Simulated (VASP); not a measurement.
# MgCd2Se3 (P-4m2) in VASP: a series of runs

Runs on MgCd2Se3. Level: PBE. Tasks: relaxation of cell and atoms, single point.

Everything below comes from runs of VASP 6.6.1. Logs are shortened: lines on timing, memory, paths and dates and some standing lists are left out, and cuts for length are marked.

## Step 1: The cell of the first run

Symmetry: P-4m2, No. 115, tetragonal system. The conventional cell has a = 3.922 Å, b = 3.922 Å, c = 8.712 Å, α = 90.00°, β = 90.00°, γ = 90.00°. Mg (site symmetry -4m2) has 4 Se at 2.77 Å and 4 Cd at 3.00 Å within 3.7 Å. Cd (site symmetry 2mm) has 7 Se at 2.97 to 3.10 Å and 2 Mg at 3.00 Å and 4 Cd at 3.92 Å within 4.0 Å. Within 4.0 Å of Se (site symmetry 2mm) lie 5 Cd at 2.97 to 3.10 Å and 10 Se at 3.44 to 3.92 Å and 2 Mg at 3.87 Å. Se (site symmetry -4m2) has 4 Mg at 2.77 Å and 4 Cd at 3.00 Å within 3.7 Å.

The cell was generated, and may not be a known phase.

## Step 2: Relaxation of cell and atoms, PBE

The input, INCAR:

```
SYSTEM = MgCd2Se3
PREC = Accurate
ENCUT = 600
EDIFF = 1E-6
ISMEAR = 0
SIGMA = 0.1
LREAL = .FALSE.
LASPH = .TRUE.
NELM = 100
ALGO = Normal
ISIF = 3
LWAVE = .FALSE.
LCHARG = .FALSE.
GGA = PE
IBRION = 2
NSW = 90
EDIFFG = -0.04
```

The input, KPOINTS:

```
Automatic mesh
0
G
  4 4 2
  0 0 0
```

The input, POSCAR:

```
MgCd2Se3
1.0
    3.9220357500      0.0000000000      0.0000000000
    0.0000000000      3.9220357500      0.0000000000
    0.0000000000      0.0000000000      8.7124484700
Mg Cd Se
1 2 3
Direct
    0.5000000000      0.5000000000      0.0000000000
    0.5000000000      0.0000000000      0.7398749000
    0.0000000000      0.5000000000      0.2601251000
    0.5000000000      0.0000000000      0.3835413500
    0.0000000000      0.5000000000      0.6164586500
    0.0000000000      0.0000000000      0.0000000000
```

Potentials or basis: VASP PAW PBE potentials, release 64 (Mg, Cd, Se).

Command:

```console
$ cat potpaw_PBE.64/Mg/POTCAR potpaw_PBE.64/Cd/POTCAR potpaw_PBE.64/Se/POTCAR > POTCAR
$ mpirun -np 1 vasp_std > vasp.out
```

OUTCAR:

```text
SYSTEM = MgCd2Se3
   PREC = Accurate
   ENCUT = 600
   EDIFF = 1E-6
   ISMEAR = 0
   LREAL = .FALSE.
   LASPH = .TRUE.
   NELM = 100
   ISIF = 3
   GGA = PE
   IBRION = 2
   NSW = 90
   EDIFFG = -0.04

 ion  position               nearest neighbor table
   1  0.500  0.500  0.000-   6 2.77   6 2.77   6 2.77   6 2.77   3 3.00   3 3.00   2 3.00   2 3.00

   2  0.500  0.000  0.740-   5 2.97   5 2.97   5 2.97   5 2.97   1 3.00   6 3.00   6 3.00   1 3.00
                             4 3.10
   3  0.000  0.500  0.260-   4 2.97   4 2.97   4 2.97   4 2.97   6 3.00   1 3.00   6 3.00   1 3.00
                             5 3.10
   4  0.500  0.000  0.384-   3 2.97   3 2.97   3 2.97   3 2.97   2 3.10
   5  0.000  0.500  0.616-   2 2.97   2 2.97   2 2.97   2 2.97   3 3.10
   6  0.000  0.000  0.000-   1 2.77   1 2.77   1 2.77   1 2.77   3 3.00   3 3.00   2 3.00   2 3.00

  LATTYP: Found a simple tetragonal cell.
 ALAT       =     3.9220357500
 C/A-ratio  =     2.2214097539

  Lattice vectors:

 A1 = (   3.9220357500,   0.0000000000,   0.0000000000)
 A2 = (   0.0000000000,   3.9220357500,   0.0000000000)
 A3 = (   0.0000000000,   0.0000000000,   8.7124484700)

Analysis of symmetry for initial positions (statically):
=====================================================================
 Subroutine PRICEL returns:
 Original cell was already a primitive cell.

 Routine SETGRP: Setting up the symmetry group for a
 simple tetragonal supercell.

 Subroutine GETGRP returns: Found  8 space group operations
 (whereof  8 operations were pure point group operations)
 out of a pool of 16 trial point group operations.

The static configuration has the point symmetry D_2d.

Analysis of symmetry for dynamics (positions and initial velocities):
=====================================================================
 Subroutine PRICEL returns:
 Original cell was already a primitive cell.

 Routine SETGRP: Setting up the symmetry group for a
 simple tetragonal supercell.

 Subroutine GETGRP returns: Found  8 space group operations
 (whereof  8 operations were pure point group operations)
 out of a pool of 16 trial point group operations.

The dynamic configuration has the point symmetry D_2d.

 Subroutine INISYM returns: Found  8 space group operations
 (whereof  8 operations are pure point group operations),
 and found     1 'primitive' translations

[... 90 lines left out ...]
   LREAL  =      F    real-space projection
   EDIFFG = -.4E-01   stopping-criterion for IOM
   NSW    =     90    number of steps for IOM
   IBRION =      2    ionic relax: 0-MD 1-quasi-New 2-CG
   NFREE  =      1    steps in history (QN), initial steepest desc. (CG)
   ISIF   =      3    stress and relaxation
   ISYM   =      2    0-nonsym 1-usesym 2-fastsym
   POTIM  = 0.5000    time-step for ionic-motion
   TEBEG  =    0.0;   TEEND  =   0.0 temperature during run
   PSTRESS=    0.0 pullay stress
   NELECT =      44.0000    total number of electrons
   NUPDOWN=      -1.0000    fix difference up-down
   EMIN   =  10.00;   EMAX   =-10.00  energy-range for DOS
   EFERMI =   0.00;   METHOD = LEGACY
   ISMEAR =     0;   SIGMA  =   0.10  broadening in eV -4-tet -1-fermi 0-gaus
   EFERMI_NEDOS =   21; number of points for ismear=-14 and -15
   IALGO  =     38    algorithm
   IMIX   =      4    mixing-type and parameters
     AMIX     =   0.40;   BMIX     =  1.00
     AMIX_MAG =   1.60;   BMIX_MAG =  1.00
  volume/ion in A,a.u.               =      22.34       150.73
  Fermi-wavevector in a.u.,A,eV,Ry     =   1.129374  2.134208 17.354049  1.275487
  Thomas-Fermi vector in A             =   2.266068
   LORBIT       =      0    0 simple, 1 ext, 2 COOP (PROOUT), +10 PAW based schemes
   GGA     = PE    functional components
   LHFCALC =     F    Hartree Fock is set to
   AEXX    =    0.0000 exact exchange contribution
   IVDW    =     0    specifies the selected vdW correction
   LEPSILON=     F    determine dielectric tensor
   LRPA    =     F    only Hartree local field effects (RPA)
 conjugate gradient relaxation of ions
 non-spin polarized calculation
 Gauss-broadening in eV      SIGMA  =   0.10
  energy-cutoff  :      600.00
  volume of cell :      134.02
 maximum number of plane-waves:      4488
 NGX is ok and might be reduce to    32

--------------------------------------- Ionic step        1  -------------------------------------------

 number of electron      43.9999999 magnetization

 Free energy of the ion-electron system (eV)
  ---------------------------------------------------
  ext. energy  EPLUGINS =         0.00000000
  ---------------------------------------------------
  free energy    TOTEN  =       -14.61467554 eV

  energy without entropy =      -14.59419986  energy(sigma->0) =      -14.60443770

------------------------ aborting loop because EDIFF is reached ----------------------------------------

  FORCE on cell =-STRESS in cart. coord.  units (eV):
  Direction    XX          YY          ZZ          XY          YZ          ZX
  --------------------------------------------------------------------------------------
  -------------------------------------------------------------------------------------
  Total       -0.4287309     -0.4287309      3.0795559      0.0000000      0.0000000      0.0000000
  in kB       -5.1254506     -5.1254506     36.8158941      0.0000000      0.0000000      0.0000000
  external PRESSURE =       8.8549976 kB  Pullay stress =       0.0000000 kB
[... 101 lines left out ...]
  FREE ENERGIE OF THE ION-ELECTRON SYSTEM (eV)
  ---------------------------------------------------
  free  energy   TOTEN  =       -15.6595900764 eV

  energy  without entropy=      -15.6416915895  energy(sigma->0) =      -15.65064083

[... ionic steps 4 to 26 ...]

--------------------------------------- Ionic step       27  -------------------------------------------

 number of electron      43.9999986 magnetization

------------------------ aborting loop because EDIFF is reached ----------------------------------------
[... 75 lines left out ...]
--------------------------------------- Ionic step       29  -------------------------------------------

 number of electron      43.9999986 magnetization

 Free energy of the ion-electron system (eV)
  ---------------------------------------------------
  ext. energy  EPLUGINS =         0.00000000
  ---------------------------------------------------
  free energy    TOTEN  =       -16.58458025 eV

  energy without entropy =      -16.58260235  energy(sigma->0) =      -16.58359130

 E-fermi :   1.6641     XC(G=0):  -8.7824

 val. band max:        1.5203156103   @ k =   0.5000   0.0000   0.0000
 cond. band min:       1.7861930103   @ k =   0.5000   0.5000   0.5000
 fundamental gap:      0.2658774000
 Fermi energy:         1.6640577236

 k-point     1 :       0.0000    0.0000    0.0000
  band No.  band energies     occupation
      1     -11.5767      2.00000
      2     -11.2607      2.00000
      3     -10.2649      2.00000
      4      -6.9908      2.00000
      5      -6.8221      2.00000
      6      -6.8073      2.00000
[... 370 lines left out ...]
  FREE ENERGIE OF THE ION-ELECTRON SYSTEM (eV)
  ---------------------------------------------------
  free  energy   TOTEN  =       -16.5845802513 eV

  energy  without entropy=      -16.5826023519  energy(sigma->0) =      -16.58359130

 reached required accuracy - stopping structural energy minimisation
```

Run time: 9.8 min. Hardware: 1 thread of Oxide Virtual Turin-like, shared host; peak memory 0.26 GiB.

What came out:

| Property | Result |
| --- | --- |
| Free energy | -16.5846 eV |
| Relaxed volume | 27.29 Å³/atom |
| Relaxed cell | a = 3.864 Å, b = 3.864 Å, c = 10.968 Å, α = 90.00°, β = 90.00°, γ = 90.00° |
| Space group after relaxing (to 0.1 Å) | P-4m2 (No. 115) |
| Energy gained by relaxing | 328.3 meV/atom |
| Ionic steps | 29 |
| Pressure after relaxing | 0.0 GPa |
| Largest force after relaxing | 0.035 eV/Å |
| Band gap on the k mesh | 0.27 eV (least direct gap 0.42 eV) |

Forces in eV/Å, atoms in the order of the input:
```
Mg   0.000  0.000  0.000
Cd   0.000  0.000  0.001
Cd   0.000  0.000 -0.001
Se   0.000  0.000  0.035
Se   0.000  0.000 -0.035
Se   0.000  0.000  0.000
```

Step by step:
```tsv
step	energy change (eV)	largest force (eV/Å)	pressure (GPa)	volume (Å³)
1	0.0000	1.6376	0.89	134.02
2	-0.4137	1.3243	0.12	136.39
3	-1.0449	0.7984	-0.53	141.13
4	-1.5287	0.2729	0.77	150.09
5	-1.5428	0.2519	1.01	151.41
6	-1.5491	0.2419	1.20	152.83
7	-1.4893	0.3064	-3.05	164.44
8	-1.5739	0.2656	-0.49	156.76
9	-1.6085	0.2917	-0.54	156.01
10	-1.7247	0.3685	-0.36	153.70
11	-1.6798	1.0659	2.61	148.90
12	-1.7741	0.3548	-0.14	152.58
13	-1.8206	0.2235	0.80	150.76
14	-1.8325	0.3233	0.41	152.85
15	-1.8326	0.3284	0.39	152.94
16	-1.8626	0.2204	-0.11	155.47
17	-1.9008	0.2180	-1.38	162.72
18	-1.9218	0.2193	-1.01	162.44
19	-1.9482	0.2123	-0.11	161.72
20	-1.9495	0.2049	0.16	161.50
21	-1.9549	0.1782	0.16	161.74
22	-1.9665	0.0846	0.18	162.47
23	-1.9599	0.1839	0.26	163.93
24	-1.9692	0.0270	0.19	162.95
25	-1.9692	0.0252	0.20	163.00
26	-1.9696	0.0524	-0.11	163.93
27	-1.9697	0.0439	-0.01	163.64
28	-1.9697	0.0446	-0.02	163.66
29	-1.9699	0.0355	-0.02	163.72
```

Final structure:
```yaml
crystal:
  lattice:
    - [3.86365, 0.00000, 0.00000]
    - [0.00000, 3.86365, 0.00000]
    - [0.00000, 0.00000, 10.96751]
  atoms:
    - { symbol: Mg, position: [0.50000, 0.50000, 0.00000] }
    - { symbol: Cd, position: [0.50000, 0.00000, 0.60142] }
    - { symbol: Cd, position: [0.00000, 0.50000, 0.39858] }
    - { symbol: Se, position: [0.50000, 0.00000, 0.34609] }
    - { symbol: Se, position: [0.00000, 0.50000, 0.65391] }
    - { symbol: Se, position: [0.00000, 0.00000, 0.00000] }
```

Caveat: the volume moved by over 15 % at a fixed basis, so the end points are rough; semilocal functionals underestimate gaps, and a narrow one can read as zero. A k mesh can miss the band edges.

## Step 3: Single point, PBE

This run uses another cell than the first one, of 28.46 Å³/atom.

The input, INCAR:

```
SYSTEM = MgCd2Se3
ALGO     = Normal         ! electronic algorithm
EDIFF    = 1E-6           ! SCF threshold, eV
ENCUT    = 520            ! plane-wave cutoff, eV
GGA      = PE             ! functional
ISIF     = 2              ! what is computed and relaxed
ISMEAR   = 0              ! smearing method
LASPH    = .TRUE.         ! aspherical terms in the spheres
LCHARG   = .FALSE.        ! write CHGCAR
LREAL    = .FALSE.        ! projectors in reciprocal space
LWAVE    = .FALSE.        ! write WAVECAR
NBANDS   = 31             ! bands
NELM     = 60             ! most SCF steps
PREC     = Accurate       ! precision mode
SIGMA    = 0.02           ! smearing width, eV
```

The input, KPOINTS:

```
k-points
0
G
  10 10 4
  0 0 0
```

The input, POSCAR:

```
MgCd2Se3
1.0
    3.8460773739      0.0000000000      0.0000000000
    0.0000000000      3.8460773739      0.0000000000
    0.0000000000      0.0000000000     11.5437402754
Mg Cd Se
1 2 3
Direct
    0.5000000000      0.5000000000      0.0000000000
    0.5000000000      0.0000000000      0.5968251306
    0.0000000000      0.5000000000      0.4031748694
    0.5000000000      0.0000000000      0.3534422311
    0.0000000000      0.5000000000      0.6465577689
    0.0000000000      0.0000000000      0.0000000000
```

Potentials or basis: VASP PAW PBE potentials, release 64 (Mg, Cd, Se).

Command:

```console
$ cat potpaw_PBE.64/Mg/POTCAR potpaw_PBE.64/Cd/POTCAR potpaw_PBE.64/Se/POTCAR > POTCAR
$ mpirun -np 1 vasp_std > vasp.out
```

Wall time 3.8 min (1 thread of Oxide Virtual Turin-like, shared host); peak memory 0.44 GiB.

Results (log left out):

* Free energy: -16.7748 eV
* Pressure: 0.2 GPa
* Largest force: 0.042 eV/Å
* Band gap on the k mesh: 0.30 eV (least direct gap 0.44 eV)

Forces in eV/Å, atoms in the order of the input:
```
Mg   0.000  0.000  0.000
Cd   0.000  0.000  0.009
Cd   0.000  0.000 -0.009
Se   0.000  0.000 -0.042
Se   0.000  0.000  0.042
Se   0.000  0.000  0.000
```

Levels at points of the mesh, in eV from the valence-band top:
| k point | band 20 | band 21 | band 22 | band 23 | band 24 | band 25 |
| --- | --- | --- | --- | --- | --- | --- |
| (0.00, 0.00, 0.00) | -0.73 | -0.71 | -0.71 | 0.42 | 0.49 | 1.87 |
| (0.50, 0.00, 0.00) | -0.27 | -0.02 | 0.00 | 2.52 | 3.35 | 4.17 |
| (0.50, 0.50, 0.00) | -2.26 | -2.26 | -0.13 | 0.33 | 0.33 | 1.19 |
| (0.00, 0.00, 0.50) | -1.04 | -0.70 | -0.70 | 0.48 | 0.84 | 1.68 |
| (0.50, 0.00, 0.50) | -0.27 | -0.02 | 0.00 | 3.06 | 3.10 | 3.40 |
| (0.50, 0.50, 0.50) | -2.24 | -2.24 | -0.15 | 0.30 | 0.30 | 1.21 |

Caveat: semilocal functionals underestimate gaps, and a narrow one can read as zero. A k mesh can miss the band edges.
